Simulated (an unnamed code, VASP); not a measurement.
# Ga2Sb2CO: VASP beside the unnamed code

INCAR

```
SYSTEM = Ga2Sb2CO
  ALGO = Normal
  DIPOL = 0.5 0.5 0.348
  EDIFF = 1E-6
  ENCUT = 520
  GGA = PE
  GGA_COMPAT = .FALSE.
  IDIPOL = 3
  ISIF = 2
  ISMEAR = 0
  IVDW = 12
  LASPH = .TRUE.
  LCHARG = .FALSE.
  LDIPOL = .TRUE.
  LREAL = .FALSE.
  LWAVE = .FALSE.
  NBANDS = 42
  NELM = 120
  NELMDL = -8
  PREC = Accurate
  SIGMA = 0.1
```

File KPOINTS:

```
k-points
0
G
  6 6 1
  0 0 0
```

POSCAR

```
Ga2Sb2CO
1.0
    4.3343814647      0.0000000000      0.0000000000
   -2.1671907324      3.7536844581      0.0000000000
    0.0000000000      0.0000000000     23.6197422994
Sb Ga O C
2 2 1 1
Direct
    0.0000000000      0.0000000000      0.1693498578
    0.3333333333      0.6666666667      0.3259656336
    0.3333333333      0.6666666667      0.2068080104
    0.6666666667      0.3333333333      0.3585874135
    1.1111111111      0.5555555556      0.4898335533
    1.1111111111      0.5555555556      0.5385216375
```

Input for the unnamed code:

```yaml
crystal:
  lattice:
    - [4.3343814647, 0.0, 0.0]
    - [-2.1671907324, 3.7536844581, 0.0]
    - [0.0, 0.0, 23.6197422994]
  atoms:
    - { symbol: Sb, position: [0.0, 0.0, 0.1693498578] }
    - { symbol: Ga, position: [0.3333333333, 0.6666666667, 0.2068080104] }
    - { symbol: Sb, position: [0.3333333333, 0.6666666667, 0.3259656336] }
    - { symbol: Ga, position: [0.6666666667, 0.3333333333, 0.3585874135] }
    - { symbol: O, position: [1.1111111111, 0.5555555556, 0.4898335533] }
    - { symbol: C, position: [1.1111111111, 0.5555555556, 0.5385216375] }
basis:
  ecutwfc: 420
kpoints:
  mp_grid: { grid: [6, 6, 1] }
hamiltonian:
  xc: pbe
  pseudopotentials: { kind: paw, paw: { folder: soft_1 } }
  dispersion: d3bj
scf:
  occupations: { method: gaussian, width: 0.1 }
output:
  forces: true
  eigenvalues: true
efield:
  axis: 3
  dipole_correction: true
  ramp_width: 0.04
```

Alike in both runs: task single point; functional PBE; dispersion D3(BJ); k mesh 6 × 6 × 1; occupations gaussian, width 0.1 eV; no spin polarisation.

```csv
,VASP,unnamed code
version,VASP 6.6.1,unnamed code
potentials or method,"VASP PAW PBE potentials, release 64 (Sb_d_GW, Ga_d, O, C)","scalar-relativistic, plane waves, PAW"
plane-wave cutoff (eV),520,420
valence electrons in the cell,66,66
```

The unnamed code gave:

- gap on the k mesh at the Fermi level (eV): 0.02
- least direct gap on the mesh (eV): 0.16
- rms of the force components (eV/Å): 0.500

Which values does VASP return?

gap on the k mesh at the Fermi level (eV): 0.02; least direct gap on the mesh (eV): 0.16; rms of the force components (eV/Å): 0.231.

One of these differences is far larger than is usual between the two programs; its cause wasn't traced.

Spin-orbit coupling is off throughout. Noted on VASP's run: the standard files for N, O and F lose accuracy on very short bonds.

How long it took:

- unnamed code: 23 s of wall time on 1 thread of an Arm Neoverse V1, started by `dft run input.yaml --threads 1 --pin off --max-ram 3072MiB --backend cpu --events-out ev --progress --plain --runs-dir out`.

Each run was timed once on a host shared with other jobs, which can slow it. A time includes anything else that the run computed. The unnamed code was a development build.
